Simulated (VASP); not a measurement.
# MnS (Fm-3m) in VASP: a series of runs

Aim: see how the results for MnS move with the level of theory and the settings. Levels: PBE, r2SCAN. Tasks: single point.

All numbers are computed with VASP 6.6.1; they aren't measurements. Logs are shortened: lines on timing, memory, paths and dates and some standing lists are left out, and cuts for length are marked.

## Step 1: The cell of the first run

The structure is cubic, space group Fm-3m (No. 225). The conventional cell has a = 5.209 Å, b = 5.209 Å, c = 5.209 Å, α = 90.00°, β = 90.00°, γ = 90.00°. Mn (site symmetry m-3m) has 6 S at 2.60 Å within 3.4 Å. S (site symmetry m-3m) has 6 Mn at 2.60 Å within 3.4 Å.

## Step 2: Single point, PBE

Input file INCAR:

```
SYSTEM = MnS
  PREC = Accurate
  ENCUT = 520
  EDIFF = 1E-7
  ISMEAR = -1
  SIGMA = 0.05
  LREAL = .FALSE.
  LASPH = .TRUE.
  NELM = 80
  ALGO = Normal
  ISIF = 2
  LWAVE = .FALSE.
  LCHARG = .FALSE.
  GGA = PE
  NBANDS = 27
```

Input file KPOINTS:

```
regular mesh
0
G
  4 8 8
  0 0 0
```

Input file POSCAR:

```
MnS
1.0
    0.0000000000      5.2090000000      5.2090000000
    2.6045000000      0.0000000000      2.6045000000
    2.6045000000      2.6045000000      0.0000000000
Mn S
2 2
Direct
    0.0000000000      0.0000000000      0.0000000000
    0.5000000000      0.0000000000      0.0000000000
    0.2500000000      0.5000000000      0.5000000000
    0.7500000000      0.5000000000      0.5000000000
```

Potentials or basis: VASP PAW PBE potentials, release 64 (Mn_pv, S).

On the command line:

```console
cat potpaw_PBE.64/Mn_pv/POTCAR potpaw_PBE.64/S/POTCAR > POTCAR
mpirun -np 1 vasp_std > vasp.out
```

OUTCAR:

```text
SYSTEM = MnS
   PREC = Accurate
   ENCUT = 520
   EDIFF = 1E-7
   ISMEAR = -1
   LREAL = .FALSE.
   LASPH = .TRUE.
   NELM = 80
   ISIF = 2
   GGA = PE

 ion  position               nearest neighbor table
   1  0.000  0.000  0.000-   4 2.60   3 2.60   4 2.60   3 2.60   4 2.60   3 2.60
   2  0.500  0.000  0.000-   3 2.60   3 2.60   4 2.60   3 2.60   4 2.60   4 2.60
   3  0.250  0.500  0.500-   1 2.60   1 2.60   2 2.60   1 2.60   2 2.60   2 2.60
   4  0.750  0.500  0.500-   2 2.60   1 2.60   2 2.60   1 2.60   2 2.60   1 2.60

  LATTYP: Found a trigonal (rhomboedric) cell.
 ALAT       =     6.3796960351
 COS(alpha) =     0.8333333333

  Lattice vectors:

 A1 = (   2.6045000000,  -2.6045000000,  -5.2090000000)
 A2 = (   5.2090000000,  -2.6045000000,  -2.6045000000)
 A3 = (   2.6045000000,  -5.2090000000,  -2.6045000000)

Analysis of symmetry for initial positions (statically):
=====================================================================
 Subroutine PRICEL returns following result:

  LATTYP: Found a face centered cubic cell.
 ALAT       =     5.2090000000

  Lattice vectors:

 A1 = (   0.0000000000,   2.6045000000,   2.6045000000)
 A2 = (   2.6045000000,   0.0000000000,   2.6045000000)
 A3 = (   2.6045000000,   2.6045000000,   0.0000000000)

   2 primitive cells build up your supercell.

 Routine SETGRP: Setting up the symmetry group for a
 trigonal (rhombohedral) supercell.

 Subroutine GETGRP returns: Found 12 space group operations
 (whereof 12 operations were pure point group operations)
 out of a pool of 12 trial point group operations.

The static configuration has the point symmetry D_3d.

Analysis of symmetry for dynamics (positions and initial velocities):
=====================================================================
 Subroutine PRICEL returns following result:

  LATTYP: Found a face centered cubic cell.
 ALAT       =     5.2090000000

  Lattice vectors:

 A1 = (   0.0000000000,   2.6045000000,   2.6045000000)
 A2 = (   2.6045000000,   0.0000000000,   2.6045000000)
 A3 = (   2.6045000000,   2.6045000000,   0.0000000000)

   2 primitive cells build up your supercell.

 Routine SETGRP: Setting up the symmetry group for a
 trigonal (rhombohedral) supercell.

 Subroutine GETGRP returns: Found 12 space group operations
 (whereof 12 operations were pure point group operations)
 out of a pool of 12 trial point group operations.

The dynamic configuration has the point symmetry D_3d.

 Subroutine INISYM returns: Found 12 space group operations
 (whereof 12 operations are pure point group operations),
 and found     2 'primitive' translations

----------------------------------------------------------------------------------------

                                     Primitive cell

  volume of cell :      35.3348

  direct lattice vectors                    reciprocal lattice vectors
     0.000000000  2.604500000  2.604500000    -0.191975427  0.191975427  0.191975427
     2.604500000  0.000000000  2.604500000     0.191975427 -0.191975427  0.191975427
     2.604500000  2.604500000  0.000000000     0.191975427  0.191975427 -0.191975427

  length of vectors
     3.683319223  3.683319223  3.683319223     0.332511194  0.332511194  0.332511194

  position of ions in fractional coordinates (direct lattice)
     0.000000000  0.000000000  0.000000000
     0.500000000  0.500000000  0.500000000

  ion indices of the primitive-cell ions
   primitive index   ion index
                 1           1
                 2           3

----------------------------------------------------------------------------------------

 KPOINTS: regular mesh

Automatic generation of k-mesh.
 Grid dimensions read from file:
 generate k-points for:    4    8    8

 Generating k-lattice:

  Cartesian coordinates                     Fractional coordinates (reciprocal lattice)
    -0.023996928  0.023996928  0.023996928     0.250000000  0.000000000  0.000000000
     0.023996928 -0.023996928  0.023996928     0.000000000  0.125000000  0.000000000
     0.023996928  0.023996928 -0.023996928     0.000000000  0.000000000  0.125000000

  Length of vectors
     0.041563899  0.041563899  0.041563899

  Shift w.r.t. Gamma in fractional coordinates (k-lattice)
     0.000000000  0.000000000  0.000000000

 -----------------------------------------------------------------------------
|                                                                             |
|           W    W    AA    RRRRR   N    N  II  N    N   GGGG   !!!           |
|           W    W   A  A   R    R  NN   N  II  NN   N  G    G  !!!           |
|           W    W  A    A  R    R  N N  N  II  N N  N  G       !!!           |
|           W WW W  AAAAAA  RRRRR   N  N N  II  N  N N  G  GGG   !            |
|           WW  WW  A    A  R   R   N   NN  II  N   NN  G    G                |
|           W    W  A    A  R    R  N    N  II  N    N   GGGG   !!!           |
|                                                                             |
|     Your reciprocal lattice and k-lattice belong to different lattice       |
|     classes:                                                                |
|                                                                             |
|        The reciprocal lattice is rhombohedral (trigonal),                   |
|        whereas your k-lattice is body-centered cubic.                       |
|                                                                             |
|     Results are often still useful ...                                      |
|                                                                             |
 -----------------------------------------------------------------------------

 Subroutine IBZKPT returns following result:
 ===========================================

 Found     35 irreducible k-points:

 Following reciprocal coordinates:
            Coordinates               Weight
  0.000000  0.000000  0.000000      1.000000
  0.250000  0.000000  0.000000      2.000000
  0.500000  0.000000  0.000000      1.000000
  0.000000  0.125000  0.000000      6.000000
  0.250000  0.125000  0.000000      6.000000
  0.500000  0.125000  0.000000      6.000000
[... 16 lines left out ...]
  0.250000  0.375000  0.125000     12.000000
  0.500000  0.375000  0.125000     12.000000
 [... further k-points ...]
   k-points           NKPTS =     35   k-points in BZ     NKDIM =     35   number of bands    NBANDS=     27
   number of dos      NEDOS =    301   number of ions     NIONS =      4
   total plane-waves  NPLWV =  43904
   dimension x,y,z NGX =    56 NGY =   28 NGZ =   28
   dimension x,y,z NGXF=   112 NGYF=   56 NGZF=   56
   ions per type =               2   2
   NGX,Y,Z   is equivalent  to a cutoff of  12.64, 12.64, 12.64 a.u.
   NGXF,Y,Z  is equivalent  to a cutoff of  25.28, 25.28, 25.28 a.u.
 SYSTEM =  MnS
   PREC   = accura    normal or accurate (medium, high low for compatibility)
   ISTART =      0    job   : 0-new  1-cont  2-samecut
   ICHARG =      2    charge: 1-file 2-atom 10-const
   ISPIN  =      1    spin polarized calculation?
   LNONCOLLINEAR =      F non collinear calculations
   LSORBIT =      F    spin-orbit coupling
   LASPH  =      T    aspherical Exc in radial PAW
   ENCUT  =  520.0 eV  38.22 Ry    6.18 a.u.  13.70  6.85  6.85*2*pi/ulx,y,z
   NELM   =     80;   NELMIN=  2; NELMDL= -5     # of ELM steps
   EDIFF  = 0.1E-06   stopping-criterion for ELM
   LREAL  =      F    real-space projection
   EDIFFG = 0.1E-05   stopping-criterion for IOM
   NSW    =      0    number of steps for IOM
   IBRION =     -1    ionic relax: 0-MD 1-quasi-New 2-CG
   NFREE  =      0    steps in history (QN), initial steepest desc. (CG)
   ISIF   =      2    stress and relaxation
   ISYM   =      2    0-nonsym 1-usesym 2-fastsym
   POTIM  = 0.5000    time-step for ionic-motion
   TEBEG  =    0.0;   TEEND  =   0.0 temperature during run
   PSTRESS=    0.0 pullay stress
   NELECT =      38.0000    total number of electrons
   NUPDOWN=      -1.0000    fix difference up-down
   EMIN   =  10.00;   EMAX   =-10.00  energy-range for DOS
   EFERMI =   0.00;   METHOD = LEGACY
   ISMEAR =    -1;   SIGMA  =   0.05  broadening in eV -4-tet -1-fermi 0-gaus
   EFERMI_NEDOS =   21; number of points for ismear=-14 and -15
   IALGO  =     38    algorithm
   IMIX   =      4    mixing-type and parameters
     AMIX     =   0.40;   BMIX     =  1.00
     AMIX_MAG =   1.60;   BMIX_MAG =  1.00
  volume/ion in A,a.u.               =      17.67       119.23
  Fermi-wavevector in a.u.,A,eV,Ry     =   1.331246  2.515690 24.112464  1.772216
  Thomas-Fermi vector in A             =   2.460272
   LORBIT       =      0    0 simple, 1 ext, 2 COOP (PROOUT), +10 PAW based schemes
   GGA     = PE    functional components
   LHFCALC =     F    Hartree Fock is set to
   AEXX    =    0.0000 exact exchange contribution
   IVDW    =     0    specifies the selected vdW correction
   LEPSILON=     F    determine dielectric tensor
   LRPA    =     F    only Hartree local field effects (RPA)
 non-spin polarized calculation
  energy-cutoff  :      520.00
  volume of cell :       70.67
 maximum number of plane-waves:      1918
 NGX is ok and might be reduce to    56
   NGX = 27   NGY = 13   NGZ = 13

 number of electron      37.9999974 magnetization

 Free energy of the ion-electron system (eV)
  ---------------------------------------------------
  ext. energy  EPLUGINS =         0.00000000
  ---------------------------------------------------
  free energy    TOTEN  =       -23.86373595 eV

  energy without entropy =      -23.70255502  energy(sigma->0) =      -23.78314548

 E-fermi :   6.0358     XC(G=0): -10.7286

 val. band max:        6.0009562333   @ k =  -0.2500   0.1250   0.0000
 cond. band min:       6.0386469194   @ k =   0.2500   0.5000   0.1250
 fundamental gap:      0.0376906860
 Fermi energy:         6.0357669812

 k-point     1 :       0.0000    0.0000    0.0000
  band No.  band energies     occupation
      1     -41.7629      2.00000
      2     -41.7549      2.00000
      3     -41.7548      2.00000
      4     -41.7535      2.00000
      5     -41.7535      2.00000
      6     -41.7535      2.00000
[... 19 lines left out ...]
     26       9.6137      0.00000
     27      12.3409      0.00000
[... 667 lines left out ...]
      5     -41.7559      2.00000
      6     -41.7548      2.00000
[... 19 lines left out ...]
     26      11.4650      0.00000
     27      12.4111      0.00000

 [... further k-points ...]

------------------------ aborting loop because EDIFF is reached ----------------------------------------

  FORCE on cell =-STRESS in cart. coord.  units (eV):
  Direction    XX          YY          ZZ          XY          YZ          ZX
  --------------------------------------------------------------------------------------
  -------------------------------------------------------------------------------------
  Total      -10.3220650    -10.3220650    -10.3220650     -0.0001377      0.0001377     -0.0001377
  in kB     -234.0152143   -234.0152143   -234.0152143     -0.0031226      0.0031226     -0.0031226
  external PRESSURE =    -234.0152143 kB  Pullay stress =       0.0000000 kB

 VOLUME and BASIS-vectors are now :
 -----------------------------------------------------------------------------
  energy-cutoff  :      520.00
  volume of cell :       70.67
      direct lattice vectors                 reciprocal lattice vectors
     0.000000000  5.209000000  5.209000000    -0.095987714  0.095987714  0.095987714
     2.604500000  0.000000000  2.604500000     0.191975427 -0.191975427  0.191975427
     2.604500000  2.604500000  0.000000000     0.191975427  0.191975427 -0.191975427

 POSITION                                       TOTAL-FORCE (eV/Angst)
 -----------------------------------------------------------------------------------
      0.00000      0.00000      0.00000        -0.000000     -0.000000     -0.000000
      0.00000      2.60450      2.60450         0.000000      0.000000      0.000000
      2.60450      2.60450      2.60450         0.000000      0.000000      0.000000
      2.60450      5.20900      5.20900         0.000000     -0.000000     -0.000000
 -----------------------------------------------------------------------------------
    total drift:                                0.000000      0.000000     -0.000000

  FREE ENERGIE OF THE ION-ELECTRON SYSTEM (eV)
  ---------------------------------------------------
  free  energy   TOTEN  =       -23.8637359508 eV

  energy  without entropy=      -23.7025550177  energy(sigma->0) =      -23.78314548
```

It took 1.7 min on 1 thread of Oxide Virtual Turin-like, shared host; peak memory 0.18 GiB.

Results:

* Free energy: -23.8637 eV
* Pressure: -23.4 GPa
* Band gap on the k mesh: zero (bands 19 and 20 overlap by 0.44 eV)

Caveat: the cell stands under tension; the run has no spin polarisation; semilocal functionals often make such compounds metallic where correlation or magnetic order opens a gap, which also shifts bond lengths. With open d or f shells a metallic result of PBE can be an artefact of self-interaction; +U or a hybrid may open a gap.

## Step 3: Single point, r2SCAN

POSCAR is that of step 2.

Input file INCAR.step1:

```
SYSTEM = MnS
PREC     = Accurate       ! precision mode
ENCUT    = 520            ! plane-wave cutoff, eV
ISMEAR   = -1             ! smearing method
SIGMA    = 0.05           ! smearing width, eV
LREAL    = .FALSE.        ! projectors in reciprocal space
LASPH    = .TRUE.         ! aspherical terms in the spheres
NELM     = 100            ! most SCF steps
NBANDS   = 27             ! bands
GGA      = PE             ! functional
ALGO     = Normal         ! electronic algorithm
EDIFF    = 1E-4           ! SCF threshold, eV
LWAVE    = .TRUE.         ! write WAVECAR
LCHARG   = .FALSE.        ! write CHGCAR
```

Input file INCAR.step2:

```
SYSTEM = MnS
PREC     = Accurate       ! precision mode
ENCUT    = 520            ! plane-wave cutoff, eV
EDIFF    = 1E-7           ! SCF threshold, eV
ISMEAR   = -1             ! smearing method
SIGMA    = 0.05           ! smearing width, eV
LREAL    = .FALSE.        ! projectors in reciprocal space
LASPH    = .TRUE.         ! aspherical terms in the spheres
NELM     = 100            ! most SCF steps
ALGO     = Normal         ! electronic algorithm
ISIF     = 2              ! what is computed and relaxed
LWAVE    = .FALSE.        ! write WAVECAR
LCHARG   = .FALSE.        ! write CHGCAR
METAGGA  = R2SCAN         ! meta-GGA
LMIXTAU  = .TRUE.       
NBANDS   = 27             ! bands
ISTART   = 1
```

KPOINTS is that of step 2.

Potentials or basis: VASP PAW PBE potentials, release 64 (Mn_pv, S).

On the command line:

```console
cat potpaw_PBE.64/Mn_pv/POTCAR potpaw_PBE.64/S/POTCAR > POTCAR
cp INCAR.step1 INCAR
mpirun -np 1 vasp_std > vasp.out
cp INCAR.step2 INCAR
mpirun -np 1 vasp_std > vasp.out
```

Run time: 8.1 min. Hardware: 1 thread of Oxide Virtual Turin-like, shared host; peak memory 0.2 GiB.

The run converged. Its results:

```yaml
Free_energy: -42.8199 eV
Pressure: -21.6 GPa
Band_gap_on_the_k_mesh: zero (bands 19 and 20 overlap by 0.39 eV)
```

Levels at points of the mesh, in eV from the Fermi level:
| k point | band 16 | band 17 | band 18 | band 19 | band 20 | band 21 | band 22 | band 23 |
| --- | --- | --- | --- | --- | --- | --- | --- | --- |
| (0.00, 0.00, 0.00) | -0.90 | -0.90 | -0.17 | -0.17 | -0.14 | -0.14 | 0.05 | 2.68 |
| (0.50, 0.00, 0.00) | -0.51 | -0.51 | -0.51 | -0.35 | -0.35 | 1.45 | 1.45 | 1.45 |
| (0.00, 0.50, 0.00) | -0.17 | -0.17 | -0.05 | -0.05 | 0.05 | 0.22 | 1.07 | 2.64 |
| (0.50, 0.50, 0.00) | -0.70 | -0.10 | -0.10 | 0.00 | 0.00 | 1.22 | 1.22 | 1.52 |

Caveat: the cell stands under tension; the PAW data sets were made with another functional, which shifts forces and pressure a little; the run has no spin polarisation; semilocal functionals often make such compounds metallic where correlation or magnetic order opens a gap, which also shifts bond lengths.
